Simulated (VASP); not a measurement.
# PbSe (Fm-3m) in VASP: elastic constants with r2SCAN

Aim: the elastic constants of PbSe with r2SCAN.

Everything below comes from runs of VASP 6.6.1. Logs are shortened: lines on timing, memory, paths and dates and some standing lists are left out, and cuts for length are marked.

### 1 The cell of the first run

The structure is cubic, space group Fm-3m (No. 225). Conventional cell: a = 6.121 Å, b = 6.121 Å, c = 6.121 Å, α = 90.00°, β = 90.00°, γ = 90.00°. Pb (site symmetry m-3m) has 6 Se at 3.06 Å within 4.0 Å. Se (site symmetry m-3m) has 6 Pb at 3.06 Å within 4.0 Å.

### 2 Elastic constants, r2SCAN

File INCAR:

```
SYSTEM = PbSe
  PREC = Accurate
  ENCUT = 600
  EDIFF = 1E-8
  ISMEAR = 0
  SIGMA = 0.01
  LREAL = .False.
  LASPH = .True.
  NELM = 60
  ALGO = Normal
  ISIF = 3
  LWAVE = .False.
  LCHARG = .False.
  METAGGA = R2SCAN
  LMIXTAU = .True.
  IBRION = 6
  NFREE = 2
  POTIM = 0.015
  NSW = 1
```

File KPOINTS:

```
Automatic mesh
0
Gamma
  7 7 7
  0 0 0
```

File POSCAR:

```
PbSe
1.0
    0.0000000000      3.0606500000      3.0606500000
    3.0606500000      0.0000000000      3.0606500000
    3.0606500000      3.0606500000      0.0000000000
Pb Se
1 1
Direct
    0.0000000000      0.0000000000      0.0000000000
    0.5000000000      0.5000000000      0.5000000000
```

Potentials or basis: VASP PAW PBE potentials, release 64 (Pb_d, Se).

Launch:

```
> cat potpaw_PBE.64/Pb_d/POTCAR potpaw_PBE.64/Se/POTCAR > POTCAR
> mpirun -np 1 vasp_std > vasp.out
```

OUTCAR:

```text
SYSTEM = PbSe
   PREC = Accurate
   ENCUT = 600
   EDIFF = 1E-8
   ISMEAR = 0
   LREAL = .False.
   LASPH = .True.
   NELM = 60
   ISIF = 3
   METAGGA = R2SCAN
   IBRION = 6
   NFREE = 2
   POTIM = 0.015
   NSW = 1

 ion  position               nearest neighbor table
   1  0.000  0.000  0.000-   2 3.06   2 3.06   2 3.06   2 3.06   2 3.06   2 3.06
   2  0.500  0.500  0.500-   1 3.06   1 3.06   1 3.06   1 3.06   1 3.06   1 3.06

  LATTYP: Found a face centered cubic cell.
 ALAT       =     6.1213000000

  Lattice vectors:

 A1 = (   0.0000000000,   3.0606500000,   3.0606500000)
 A2 = (   3.0606500000,   0.0000000000,   3.0606500000)
 A3 = (   3.0606500000,   3.0606500000,   0.0000000000)

Analysis of symmetry for initial positions (statically):
=====================================================================
 Subroutine PRICEL returns:
 Original cell was already a primitive cell.

 Routine SETGRP: Setting up the symmetry group for a
 face centered cubic supercell.

 Subroutine GETGRP returns: Found 48 space group operations
 (whereof 48 operations were pure point group operations)
 out of a pool of 48 trial point group operations.

The static configuration has the point symmetry O_h .

Analysis of symmetry for dynamics (positions and initial velocities):
=====================================================================
 Subroutine PRICEL returns:
 Original cell was already a primitive cell.

 Routine SETGRP: Setting up the symmetry group for a
 face centered cubic supercell.

 Subroutine GETGRP returns: Found 48 space group operations
 (whereof 48 operations were pure point group operations)
 out of a pool of 48 trial point group operations.

The dynamic configuration has the point symmetry O_h .

 Subroutine INISYM returns: Found 48 space group operations
 (whereof 48 operations are pure point group operations),
 and found     1 'primitive' translations

[... 766 lines left out ...]
     11       9.9552      0.00000
     12       9.9552      0.00000
     13       9.9572      0.00000
     14      11.8745      0.00000
[... 377 lines left out ...]
      1     -12.5895      2.00000
      2     -12.5671      2.00000
      3     -12.5426      2.00000
      4     -12.5227      2.00000
      5     -12.5168      2.00000
      6      -8.0423      2.00000
      7      -3.9837      2.00000
      8       2.0740      2.00000
      9       3.0187      2.00000
     10       3.9956      2.00000
     11       6.4358      0.00000
     12       7.3112      0.00000
     13       8.5285      0.00000
     14      13.3930      0.00000

 [... further k-points ...]
[... 5 lines left out ...]
  --------------------------------------------------------------------------------------
  -------------------------------------------------------------------------------------
  Total        0.5474012      0.5441450      0.5441450      0.0000000      0.0000000      0.0000000
  in kB       15.2948539     15.2038714     15.2038714      0.0000000      0.0000000      0.0000000
  external PRESSURE =      15.2341989 kB  Pullay stress =       0.0000000 kB
[... 17 lines left out ...]
  FREE ENERGIE OF THE ION-ELECTRON SYSTEM (eV)
  ---------------------------------------------------
  free  energy   TOTEN  =       -71.9330953148 eV

  energy  without entropy=      -71.9330953148  energy(sigma->0) =      -71.93309531

 INTERNAL STRAIN TENSORS FROM STRAINED CELLS
 ============================================

 INTERNAL STRAIN TENSOR FOR ION    1 for displacements in x,y,z  (eV/Angst):
          X           Y           Z          XY          YZ          ZX
  --------------------------------------------------------------------------------
  x     0.00000     0.00000     0.00000     0.00000     0.00000    -0.00000
  y     0.00000     0.00000    -0.00000    -0.00000     0.00000    -0.00000
  z    -0.00000     0.00000    -0.00000     0.00000     0.00000     0.00000

 INTERNAL STRAIN TENSORS FROM DISPLACED ATOMS
 ============================================

 INTERNAL STRAIN TENSOR FOR ION    1 for displacements in x,y,z  (eV/Angst):
          X           Y           Z          XY          YZ          ZX
  --------------------------------------------------------------------------------
  x     0.00000     0.00000     0.00000     0.00000     0.00000     0.00000
  y     0.00000     0.00000     0.00000     0.00000     0.00000     0.00000
  z     0.00000     0.00000     0.00000     0.00000     0.00000     0.00000

 INTERNAL STRAIN TENSOR FOR ION    2 for displacements in x,y,z  (eV/Angst):
          X           Y           Z          XY          YZ          ZX
  --------------------------------------------------------------------------------
  x     0.00000     0.00000     0.00000     0.00000     0.00000     0.00000
  y     0.00000     0.00000     0.00000     0.00000     0.00000     0.00000
  z     0.00000     0.00000     0.00000     0.00000     0.00000     0.00000

 Eigenvectors and eigenvalues of the dynamical matrix
 ----------------------------------------------------

   1 f  =    1.410941 THz     8.865206 2PiTHz   47.063939 cm-1     5.835182 meV
             X         Y         Z           dx          dy          dz
      0.000000  0.000000  0.000000     0.000000    0.000000   -0.527047
      3.060650  3.060650  3.060650     0.000000    0.000000    0.849836
[... 21 lines left out ...]
   6 f/i=    0.002915 THz     0.018317 2PiTHz    0.097240 cm-1     0.012056 meV
             X         Y         Z           dx          dy          dz
      0.000000  0.000000  0.000000     0.276373    0.149019   -0.789704
      3.060650  3.060650  3.060650     0.171400    0.092418   -0.489755

--------------------------------------------------------------------------------------------------------

 ELASTIC MODULI CONTR FROM IONIC RELAXATION (kBar)
 Direction    XX          YY          ZZ          XY          YZ          ZX
 --------------------------------------------------------------------------------
 XX           0.0000      0.0000      0.0000      0.0000      0.0000      0.0000
 YY           0.0000      0.0000      0.0000      0.0000      0.0000      0.0000
 ZZ           0.0000      0.0000      0.0000      0.0000      0.0000      0.0000
 XY           0.0000      0.0000      0.0000      0.0000      0.0000      0.0000
 YZ           0.0000      0.0000      0.0000      0.0000      0.0000      0.0000
 ZX           0.0000      0.0000      0.0000      0.0000      0.0000      0.0000
 --------------------------------------------------------------------------------

 TOTAL ELASTIC MODULI (kBar)
 Direction    XX          YY          ZZ          XY          YZ          ZX
 --------------------------------------------------------------------------------
 XX        1442.7604    129.5927    129.5927     -0.0000     -0.0000      0.0000
 YY         129.5927   1442.7604    129.5927     -0.0000     -0.0000      0.0000
 ZZ         129.5927    129.5927   1442.7604     -0.0000      0.0000     -0.0000
 XY          -0.0000     -0.0000     -0.0000    180.6091     -0.0000      0.0000
 YZ          -0.0000     -0.0000      0.0000     -0.0000    180.6091      0.0000
 ZX           0.0000      0.0000     -0.0000      0.0000      0.0000    180.6091
 --------------------------------------------------------------------------------
```

OSZICAR:

```text
N       E                     dE             d eps       ncg     rms          rms(c)
DAV:   1     0.106916178356E+03    0.10692E+03   -0.10877E+04   560   0.168E+03
DAV:   2    -0.622633618967E+02   -0.16918E+03   -0.16534E+03   584   0.375E+02
[... 314 lines left out ...]
DAV:   7    -0.719330947173E+02   -0.29228E-06   -0.53186E-06  1216   0.207E-02    0.947E-04
DAV:   8    -0.719330944450E+02    0.27225E-06   -0.71754E-07  1174   0.940E-03    0.103E-03
DAV:   9    -0.719330952058E+02   -0.76077E-06   -0.50488E-07  1132   0.568E-03    0.527E-04
DAV:  10    -0.719330952787E+02   -0.72873E-07   -0.11056E-07  1192   0.321E-03    0.544E-04
DAV:  11    -0.719330953087E+02   -0.30058E-07   -0.32792E-08  1138   0.130E-03    0.185E-04
DAV:  12    -0.719330953148E+02   -0.61298E-08   -0.54471E-09   608   0.728E-04
  17 F= -.71933095E+02 E0= -.71933095E+02  d E =-.506751E-38
```

Wall time 1.8 h (1 thread of Oxide Virtual Turin-like, shared host); peak memory 0.33 GiB.

What came out:

| Property | Result |
| --- | --- |
| Elastic constants C11, C12, C44 | 146, 14, 18 GPa |
| Voigt bulk modulus | 58 GPa |
| Highest phonon frequency at Γ, LO-TO splitting left out | 47 cm⁻¹ |

Phonon frequencies in cm⁻¹ (negative: imaginary):
```csv
q point,frequencies
"(0.000, 0.000, 0.000)",0 0 0 47 47 47
```

Elastic tensor in Voigt notation (GPa, in the Cartesian axes of the cell as first typed):
```
146  14  14   0   0   0
 14 146  14   0   0   0
 14  14 146   0   0   0
  0   0   0  18   0   0
  0   0   0   0  18   0
  0   0   0   0   0  18
```

Clamped-ion elastic tensor (GPa):
```
146  14  14   0   0   0
 14 146  14   0   0   0
 14  14 146   0   0   0
  0   0   0  18   0   0
  0   0   0   0  18   0
  0   0   0   0   0  18
```

Pressure term: the cell is under a pressure of 1.5 GPa, the mean of the first three numbers on the first "in kB" line of OUTCAR. That line isn't among those quoted here. By convention, VASP's IBRION = 6 tables give the curvature of the energy in logarithmic strain, while the moduli and stability follow from the slopes of stress against strain. In a stressed cell the two differ by the pressure in the nine constants of the upper-left block (C11, C12, …, C33). So 1.5 GPa was added to those nine, and the others, such as C44, are unchanged. That makes C11 146 GPa in place of 144, and the Voigt bulk modulus 58 GPa in place of 57. The table in the OUTCAR excerpt is as VASP printed it.

Caveat: the cell is under stress, which shifts elastic constants; this odd mesh misses L, so gap, dielectric constants and Born charges aren't listed; the PAW data sets were made with another functional, which shifts forces and pressure a little; spin-orbit coupling is left out, which moves the levels of the heavy elements.
